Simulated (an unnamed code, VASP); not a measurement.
Bi: VASP beside the unnamed code

File INCAR:

```
SYSTEM = Bi
PREC = Accurate
ENCUT = 520
EDIFF = 1E-6
ISMEAR = 0
SIGMA = 0.15
LREAL = .FALSE.
LASPH = .TRUE.
NELM = 60
ALGO = Fast
ISIF = 2
LWAVE = .FALSE.
LCHARG = .FALSE.
GGA = PE
IVDW = 12
NBANDS = 14
```

The input KPOINTS:

```
Automatic mesh
0
G
  18 18 18
  0 0 0
```

The input POSCAR:

```
Bi
1.0
   -2.0439920303      2.0439920303      1.8968246041
    2.0439920303     -2.0439920303      1.8968246041
    2.0439920303      2.0439920303     -1.8968246041
Bi
1
Direct
    0.0000000000      0.0000000000      0.0000000000
```

Input for the unnamed code:

```yaml
crystal:
  lattice:
    - [-2.0439920303, 2.0439920303, 1.8968246041]
    - [2.0439920303, -2.0439920303, 1.8968246041]
    - [2.0439920303, 2.0439920303, -1.8968246041]
  atoms:
    - { symbol: Bi, position: [0.0, 0.0, 0.0] }
basis:
  ecutwfc: 420
kpoints:
  mp_grid: { grid: [18, 18, 18] }
hamiltonian:
  xc: pbe
  dispersion: d3bj
scf:
  occupations: { method: gaussian, width: 0.15 }
output:
  forces: true
  stress: true
  eigenvalues: true
```

Alike in both runs: task single point; functional PBE; dispersion D3(BJ); k mesh 18 × 18 × 18; occupations gaussian, width 0.15 eV; no spin polarisation.

|  | VASP | unnamed code |
| --- | --- | --- |
| version | VASP 6.6.1 | unnamed code |
| potentials or method | VASP PAW PBE potentials, release 64 (Bi_d) | scalar-relativistic, plane waves, PAW |
| plane-wave cutoff (eV) | 520 | 420 |
| valence electrons in the cell | 15 | 15 |

The unnamed code gave:

```
gap on the k mesh at the Fermi level (eV)                     : none
pressure (GPa)                                                : -2.5
traceless stress, the component that is largest in VASP (GPa) : 0.38
```

**Question.** Estimate VASP's values.

**Answer.** gap on the k mesh at the Fermi level (eV): none; pressure (GPa): -2.6; traceless stress, the component that is largest in VASP (GPa): 0.37.

A gap of «none» marks a metal or a gap that the smearing closes.

Spin-orbit coupling is off throughout.

Time and hardware:

|  | VASP | unnamed code |
| --- | --- | --- |
| wall time | not given | 4.6 s |
| run on | 1 core | 1 thread |
| processor | AMD EPYC 9R45 (Zen 5) | Intel Xeon 6975P-C (Granite Rapids) |
| launch command | `mpirun -np 1 vasp_std > vasp.out` | `dft run input.yaml --threads 1 --pin off --max-ram 2048MiB --backend cpu --events-out ev --progress --plain --runs-dir out` |

Each time is that of a single run on a host shared with other jobs, which can slow it. A run may also have computed things that aren't shown. The unnamed code was a development build.
